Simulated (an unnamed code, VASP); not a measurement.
One calculation of YbN, two programs

The input INCAR:

```
PREC = Accurate ; ENCUT = 520
EDIFF = 1E-7 ; ISMEAR = 0
SIGMA = 0.05 ; LREAL = F
LASPH = T ; NELM = 150
ALGO = Normal ; ISIF = 2
LWAVE = F ; LCHARG = F
ISPIN = 2 ; MAGMOM = 1.08 0
LORBIT = 11 ; LMAXMIX = 6
LDAU = T ; LDAUTYPE = 2
LDAUL = 3 -1 ; LDAUU = 6 0
LDAUJ = 0 0 ; LDAUPRINT = 1
GGA = PE ; NBANDS = 26
```

Contents of KPOINTS:

```
Automatic mesh
0
Gamma
  8 8 8
```

Contents of POSCAR:

```
YbN
1.0
    0.0000000000      2.5811819695      2.5811819695
    2.5811819695      0.0000000000      2.5811819695
    2.5811819695      2.5811819695      0.0000000000
Yb N
1 1
Direct
    0.0387419412      0.0387419412     -0.0387419412
    0.2500000000      0.2500000000      0.2500000000
```

Input for the unnamed code:

```yaml
crystal:
  lattice:
    - [0.0, 2.5811819695, 2.5811819695]
    - [2.5811819695, 0.0, 2.5811819695]
    - [2.5811819695, 2.5811819695, 0.0]
  atoms:
    - { symbol: Yb, position: [0.0387419412, 0.0387419412, -0.0387419412], spin: 1.08 }
    - { symbol: "N", position: [0.25, 0.25, 0.25] }
basis:
  ecutwfc: 420
  ecutrho_ratio: 4
kpoints:
  mp_grid: { grid: [8, 8, 8] }
hamiltonian:
  xc: pbe
  hubbard: { sites: [{ species: Yb, l: f, u_eff: 6.0 }] }
scf:
  occupations: { method: gaussian, width: 0.05 }
  lower_state_search: "off"
output:
  forces: true
  stress: true
  eigenvalues: true
  populations: true
  hubbard: { sites: [{ species: Yb, l: f }] }
  write_density: true
  write_potential: true
  elf: true
  volumetric_format: npy
magnetization:
  spin_polarized: true
checkpoint:
  read: start.run
  write: ck
  compress: false
  write_wavefunctions: false
  write_every: 100000
```

Alike in both runs: task single point; functional PBE; k mesh 8 × 8 × 8; occupations gaussian, width 0.05 eV; collinear spin; Hubbard terms Yb f U = 6.0 eV.

|  | VASP | unnamed code |
| --- | --- | --- |
| version | VASP 6.6.1 | unnamed code |
| potentials or method | VASP PAW PBE potentials, release 64 (Yb, N) | scalar-relativistic, plane waves, PAW |
| plane-wave cutoff (eV) | 520 | 420 |
| valence electrons in the cell | 29 | 29 |

The unnamed code gave:

| Property | Result |
| --- | --- |
| gap on the k mesh at the Fermi level (eV) | 1.14 |
| least direct gap on the mesh (eV) | 1.14 |
| pressure (GPa) | 2.3 |
| traceless stress, the component that is largest in VASP (GPa) | 7.69 |
| rms of the force components (eV/Å) | 1.143 |
| net moment per atom (μB) | 0.50 |

What did VASP give for the same quantities?

gap on the k mesh at the Fermi level (eV): 1.01; least direct gap on the mesh (eV): 1.05; pressure (GPa): 0.3; traceless stress, the component that is largest in VASP (GPa): 6.01; rms of the force components (eV/Å): 0.918; net moment per atom (μB): 0.50.

The programs project onto different local orbitals, so the same U acts differently, and such runs can settle in different states. Atom by atom the forces differ by 0.226 eV/Å (rms over components).

Neither program's run includes spin-orbit coupling.

Run times:

- unnamed code: 10 s of wall time on 2 threads of an Arm Neoverse V2, started by `dft run input.yaml --threads 2 --pin off --max-ram 2662MiB --backend cpu --events-out ev --progress --plain --runs-dir out`.

Each run was timed once on a host shared with other jobs, which can slow it. A time includes anything else that the run computed. The unnamed code was a development build. These times show the scale of the cost.
